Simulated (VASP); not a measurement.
# SbAuCl4 (P1) in VASP: single point with PBEsol

Aim: the single point of SbAuCl4 with PBEsol.

Everything below comes from runs of VASP 6.6.1. Logs are shortened: lines on timing, memory, paths and dates and some standing lists are left out, and cuts for length are marked.

## (1) The cell of the first run

The typed cell holds 6 atoms: a = 7.354 Å, b = 6.924 Å, c = 7.289 Å, α = 128.55°, β = 132.44°, γ = 84.29°.

## (2) Single point, PBEsol

Input file INCAR:

```
ALGO     = Normal         # electronic algorithm
EDIFF    = 1E-6           # SCF threshold, eV
ENCUT    = 500            # plane-wave cutoff, eV
GGA      = PS             # functional
GGA_COMPAT= False        
ISIF     = 2              # what is computed and relaxed
ISMEAR   = -1             # smearing method
LASPH    = True           # aspherical terms in the spheres
LCHARG   = False          # write CHGCAR
LREAL    = False          # projectors in reciprocal space
LWAVE    = False          # write WAVECAR
NBANDS   = 31             # bands
NELM     = 120            # most SCF steps
PREC     = Accurate       # precision mode
SIGMA    = 0.05           # smearing width, eV
```

Input file KPOINTS:

```
k-points
0
Gamma
  4 4 4
```

Input file POSCAR:

```
SbAuCl4
1.0
   -4.1119240176      2.9026432036      5.3611024066
    2.7943206449     -3.7398092423      5.1128156549
    3.2906513618      2.9279203214     -5.8079719450
Sb Au Cl
1 1 4
Direct
    0.0471488325      0.0148674390      0.1829763881
    0.7581914099      0.2857531449      0.2842258728
    0.1788472806      0.6368883043      0.9285029012
    0.3154555740     -0.0669307517     -0.3463238540
    0.8932863200      1.0203891886      0.7788403560
    0.5396260986      0.4359748527      0.7193033096
```

Potentials or basis: VASP PAW PBE potentials, release 64 (Sb, Au, Cl).

Started as:

```sh
$ cat potpaw_PBE.64/Sb/POTCAR potpaw_PBE.64/Au/POTCAR potpaw_PBE.64/Cl/POTCAR > POTCAR
$ mpirun -np 1 vasp_std > vasp.out
```

OUTCAR:

```text
EDIFF = 1E-6
   ENCUT = 500
   GGA = PS
   ISIF = 2
   ISMEAR = -1
   LASPH = True
   LREAL = False
   NELM = 120
   PREC = Accurate

 ion  position               nearest neighbor table
   1  0.047  0.015  0.183-   5 2.37   6 2.38   3 2.66   2 2.86   4 3.01
   2  0.758  0.286  0.284-   4 2.26   3 2.28   1 2.86
   3  0.179  0.637  0.929-   2 2.28   1 2.66
   4  0.315  0.933  0.654-   2 2.26   1 3.01
   5  0.893  0.020  0.779-   1 2.37
   6  0.540  0.436  0.719-   1 2.38

  LATTYP: Found a triclinic cell.
 ALAT       =     5.4804402195
 B/A-ratio  =     2.6922427130
 C/A-ratio  =     1.2633166263
 COS(alpha) =     0.0022567306
 COS(beta)  =     0.5679535471
 COS(gamma) =     0.7604343007

  Lattice vectors:

 A1 = (   1.9730479891,   2.0907542827,   4.6659461165)
 A2 = (  -2.9601486843,  10.8239610113,   9.5801789847)
 A3 = (   2.7943206449,  -3.7398092423,   5.1128156549)

Analysis of symmetry for initial positions (statically):
=====================================================================
 Subroutine PRICEL returns:
 Original cell was already a primitive cell.

 Routine SETGRP: Setting up the symmetry group for a
 triclinic supercell.

 Subroutine GETGRP returns: Found  1 space group operations
 (whereof  1 operations were pure point group operations)
 out of a pool of  2 trial point group operations.

The static configuration has the point symmetry C_1 .

Analysis of symmetry for dynamics (positions and initial velocities):
=====================================================================
 Subroutine PRICEL returns:
 Original cell was already a primitive cell.

 Routine SETGRP: Setting up the symmetry group for a
 triclinic supercell.

 Subroutine GETGRP returns: Found  1 space group operations
 (whereof  1 operations were pure point group operations)
 out of a pool of  2 trial point group operations.

The dynamic configuration has the point symmetry C_1 .

 Subroutine INISYM returns: Found  1 space group operations
 (whereof  1 operations are pure point group operations),
 and found     1 'primitive' translations

----------------------------------------------------------------------------------------

                                     Primitive cell

  volume of cell :     178.0228

  direct lattice vectors                    reciprocal lattice vectors
    -4.111924018  2.902643204  5.361102407     0.037920937  0.185671920  0.115086157
     2.794320645 -3.739809242  5.112815655     0.182871836  0.035054057  0.121282084
     3.290651362  2.927920321 -5.807971945     0.195987175  0.202244626  0.040820034

  length of vectors
     7.353548511  6.923531249  7.289282674     0.221713516  0.222216650  0.284570091

  position of ions in fractional coordinates (direct lattice)
     0.047148832  0.014867439  0.182976388
     0.758191410  0.285753145  0.284225873
     0.178847281  0.636888304  0.928502901
     0.315455574  0.933069248  0.653676146
     0.893286320  0.020389189  0.778840356
     0.539626099  0.435974853  0.719303310

  ion indices of the primitive-cell ions
   primitive index   ion index
                 1           1
                 2           2
                 3           3
                 4           4
                 5           5
                 6           6

----------------------------------------------------------------------------------------

 KPOINTS: k-points

Automatic generation of k-mesh.
 Grid dimensions read from file:
 generate k-points for:    4    4    4

 Generating k-lattice:

  Cartesian coordinates                     Fractional coordinates (reciprocal lattice)
     0.009480234  0.046417980  0.028771539     0.250000000  0.000000000  0.000000000
     0.045717959  0.008763514  0.030320521     0.000000000  0.250000000  0.000000000
     0.048996794  0.050561156  0.010205009     0.000000000  0.000000000  0.250000000

  Length of vectors
     0.055428379  0.055554162  0.071142523

  Shift w.r.t. Gamma in fractional coordinates (k-lattice)
     0.000000000  0.000000000  0.000000000

 Subroutine IBZKPT returns following result:
 ===========================================

 Found     36 irreducible k-points:

 Following reciprocal coordinates:
            Coordinates               Weight
  0.000000  0.000000  0.000000      1.000000
  0.250000 -0.000000  0.000000      2.000000
  0.500000 -0.000000  0.000000      1.000000
  0.000000  0.250000  0.000000      2.000000
  0.250000  0.250000 -0.000000      2.000000
  0.500000  0.250000 -0.000000      2.000000
[... 16 lines left out ...]
 -0.000000 -0.250000  0.250000      2.000000
  0.250000 -0.250000  0.250000      2.000000
 [... further k-points ...]
   k-points           NKPTS =     36   k-points in BZ     NKDIM =     36   number of bands    NBANDS=     31
   number of dos      NEDOS =    301   number of ions     NIONS =      6
   total plane-waves  NPLWV = 145800
   dimension x,y,z NGX =    54 NGY =   50 NGZ =   54
   dimension x,y,z NGXF=   108 NGYF=  100 NGZF=  108
   ions per type =               1   1   4
   NGX,Y,Z   is equivalent  to a cutoff of  12.21, 12.01, 12.32 a.u.
   NGXF,Y,Z  is equivalent  to a cutoff of  24.42, 24.01, 24.63 a.u.
 SYSTEM =  unknown system
   PREC   = accura    normal or accurate (medium, high low for compatibility)
   ISTART =      0    job   : 0-new  1-cont  2-samecut
   ICHARG =      2    charge: 1-file 2-atom 10-const
   ISPIN  =      1    spin polarized calculation?
   LNONCOLLINEAR =      F non collinear calculations
   LSORBIT =      F    spin-orbit coupling
   LASPH  =      T    aspherical Exc in radial PAW
   ENCUT  =  500.0 eV  36.75 Ry    6.06 a.u.  13.41 12.62 13.29*2*pi/ulx,y,z
   NELM   =    120;   NELMIN=  2; NELMDL= -5     # of ELM steps
   EDIFF  = 0.1E-05   stopping-criterion for ELM
   LREAL  =      F    real-space projection
   EDIFFG = 0.1E-04   stopping-criterion for IOM
   NSW    =      0    number of steps for IOM
   IBRION =     -1    ionic relax: 0-MD 1-quasi-New 2-CG
   NFREE  =      0    steps in history (QN), initial steepest desc. (CG)
   ISIF   =      2    stress and relaxation
   ISYM   =      2    0-nonsym 1-usesym 2-fastsym
   POTIM  = 0.5000    time-step for ionic-motion
   TEBEG  =    0.0;   TEEND  =   0.0 temperature during run
   PSTRESS=    0.0 pullay stress
   NELECT =      44.0000    total number of electrons
   NUPDOWN=      -1.0000    fix difference up-down
   EMIN   =  10.00;   EMAX   =-10.00  energy-range for DOS
   EFERMI =   0.00;   METHOD = LEGACY
   ISMEAR =    -1;   SIGMA  =   0.05  broadening in eV -4-tet -1-fermi 0-gaus
   EFERMI_NEDOS =   21; number of points for ismear=-14 and -15
   IALGO  =     38    algorithm
   IMIX   =      4    mixing-type and parameters
     AMIX     =   0.40;   BMIX     =  1.00
     AMIX_MAG =   1.60;   BMIX_MAG =  1.00
  volume/ion in A,a.u.               =      29.67       200.23
  Fermi-wavevector in a.u.,A,eV,Ry     =   1.027387  1.941479 14.361264  1.055523
  Thomas-Fermi vector in A             =   2.161329
   LORBIT       =      0    0 simple, 1 ext, 2 COOP (PROOUT), +10 PAW based schemes
   GGA     = PS    functional components
   LHFCALC =     F    Hartree Fock is set to
   AEXX    =    0.0000 exact exchange contribution
   IVDW    =     0    specifies the selected vdW correction
   LEPSILON=     F    determine dielectric tensor
   LRPA    =     F    only Hartree local field effects (RPA)
 non-spin polarized calculation
  energy-cutoff  :      500.00
  volume of cell :      178.02
 maximum number of plane-waves:      4543
 NGX is ok and might be reduce to    54
   NGX = 27   NGY = 25   NGZ = 27

 number of electron      44.0000000 magnetization

 Free energy of the ion-electron system (eV)
  ---------------------------------------------------
  ext. energy  EPLUGINS =         0.00000000
  ---------------------------------------------------
  free energy    TOTEN  =       -19.82283441 eV

  energy without entropy =      -19.82283441  energy(sigma->0) =      -19.82283441

 E-fermi :   1.9566     XC(G=0):  -8.2937

 val. band max:        1.0092379063   @ k =   0.2500  -0.0000   0.2500
 cond. band min:       2.9099104193   @ k =   0.0000  -0.0000   0.5000
 fundamental gap:      1.9006725130
 Fermi energy:         1.9566202848

 k-point     1 :       0.0000    0.0000    0.0000
  band No.  band energies     occupation
      1     -14.1793      2.00000
      2     -13.4168      2.00000
      3     -12.9352      2.00000
      4     -12.8791      2.00000
      5      -7.1968      2.00000
      6      -4.7112      2.00000
[... 23 lines left out ...]
     30       9.4579      0.00000
     31      10.0679      0.00000

 k-point     2 :       0.2500   -0.0000    0.0000
  band No.  band energies     occupation
      1     -14.0760      2.00000
      2     -13.4554      2.00000
      3     -12.9834      2.00000
      4     -12.9057      2.00000
      5      -7.4525      2.00000
      6      -4.5643      2.00000
[... 23 lines left out ...]
     30       9.5581      0.00000
     31       9.9702      0.00000

 k-point     3 :       0.5000   -0.0000    0.0000
  band No.  band energies     occupation
      1     -13.9671      2.00000
      2     -13.4536      2.00000
      3     -13.0407      2.00000
      4     -12.9731      2.00000
      5      -7.6533      2.00000
      6      -4.5366      2.00000
[... 23 lines left out ...]
     30       9.7045      0.00000
     31       9.9320      0.00000

 k-point     4 :       0.0000    0.2500    0.0000
  band No.  band energies     occupation
      1     -14.0710      2.00000
      2     -13.4992      2.00000
      3     -12.9489      2.00000
      4     -12.8953      2.00000
      5      -7.5015      2.00000
      6      -4.5590      2.00000
[... 635 lines left out ...]
     30       9.5737      0.00000
     31      10.0174      0.00000

 k-point    23 :      -0.0000   -0.2500    0.2500
  band No.  band energies     occupation
      1     -14.1104      2.00000
      2     -13.4427      2.00000
      3     -13.0116      2.00000
      4     -12.8753      2.00000
      5      -7.1766      2.00000
      6      -4.5812      2.00000
[... 23 lines left out ...]
     30       9.2105      0.00000
     31       9.7452      0.00000

 k-point    24 :       0.2500   -0.2500    0.2500
  band No.  band energies     occupation
      1     -13.9989      2.00000
      2     -13.4587      2.00000
      3     -13.0884      2.00000
      4     -12.9063      2.00000
      5      -7.4209      2.00000
      6      -4.5275      2.00000
[... 23 lines left out ...]
     30       9.1573      0.00000
     31       9.8227      0.00000

 [... further k-points ...]
[... 5 lines left out ...]
  --------------------------------------------------------------------------------------
  -------------------------------------------------------------------------------------
  Total       -0.1363161     -0.1349159     -0.0332753     -0.0164147     -0.0121931     -0.0045270
  in kB       -1.2268236     -1.2142218     -0.2994725     -0.1477295     -0.1097363     -0.0407419
  external PRESSURE =      -0.9135060 kB  Pullay stress =       0.0000000 kB

 VOLUME and BASIS-vectors are now :
 -----------------------------------------------------------------------------
  energy-cutoff  :      500.00
  volume of cell :      178.02
      direct lattice vectors                 reciprocal lattice vectors
    -4.111924018  2.902643204  5.361102407     0.037920937  0.185671920  0.115086157
     2.794320645 -3.739809242  5.112815655     0.182871836  0.035054057  0.121282084
     3.290651362  2.927920321 -5.807971945     0.195987175  0.202244626  0.040820034

 POSITION                                       TOTAL-FORCE (eV/Angst)
 -----------------------------------------------------------------------------------
      0.44978      0.61700     -0.73394        -0.002133      0.002212     -0.033950
     -1.38385      1.96429      3.87497        -0.009488     -0.003360     -0.003368
      4.09964      0.85587     -1.17761        -0.001279     -0.018048     -0.001310
      3.46119     -0.65993      2.66527         0.013075      0.020426      0.007505
     -1.05326      4.79702      0.36976        -0.004199     -0.008095      0.016178
      1.36633      2.04194      0.94436         0.004024      0.006865      0.014945
 -----------------------------------------------------------------------------------
    total drift:                                0.000442      0.000169     -0.000162

  FREE ENERGIE OF THE ION-ELECTRON SYSTEM (eV)
  ---------------------------------------------------
  free  energy   TOTEN  =       -19.8228344137 eV

  energy  without entropy=      -19.8228344126  energy(sigma->0) =      -19.82283441
```

Wall time 9.8 min (1 thread of Intel Xeon 8259CL, shared host); peak memory 0.47 GiB.

What came out:

* Free energy: -19.8228 eV
* Pressure: -0.1 GPa
* Largest force: 0.034 eV/Å
* Band gap on the k mesh: 1.90 eV (least direct gap 1.96 eV)

Forces on the atoms (eV/Å):
```
Sb  -0.002  0.002 -0.034
Au  -0.009 -0.003 -0.003
Cl  -0.001 -0.018 -0.001
Cl   0.013  0.020  0.008
Cl  -0.004 -0.008  0.016
Cl   0.004  0.007  0.015
```

Levels at points of the mesh, in eV from the valence-band top:
```tsv
k point	band 18	band 19	band 20	band 21	band 22	band 23	band 24	band 25	band 26	band 27
(0.00, 0.00, 0.00)	-1.53	-1.42	-1.03	-0.73	-0.51	2.94	4.01	4.23	4.71	5.72
(0.50, 0.00, 0.00)	-1.40	-1.18	-1.02	-0.53	-0.05	2.37	3.10	4.09	4.90	6.05
(0.00, 0.50, 0.00)	-1.46	-1.23	-0.85	-0.51	-0.28	2.11	2.73	3.85	4.88	6.75
(0.50, 0.50, 0.00)	-1.36	-1.26	-0.96	-0.83	-0.44	2.03	3.78	4.44	4.99	5.80
(0.00, 0.00, 0.50)	-1.41	-1.13	-0.82	-0.74	-0.06	1.90	2.67	3.72	4.96	6.50
(0.50, 0.00, 0.50)	-1.62	-1.47	-0.89	-0.62	-0.45	2.20	3.76	4.53	4.69	6.35
(0.00, 0.50, 0.50)	-1.44	-1.35	-1.04	-0.46	-0.39	2.70	3.98	4.38	4.88	5.56
(0.50, 0.50, 0.50)	-1.40	-1.26	-1.12	-0.78	-0.43	2.64	3.00	3.90	4.59	6.46
```

Caveat: the PAW data sets were made with another functional, which shifts forces and pressure a little; spin-orbit coupling is left out, which moves the levels of the heavy elements.
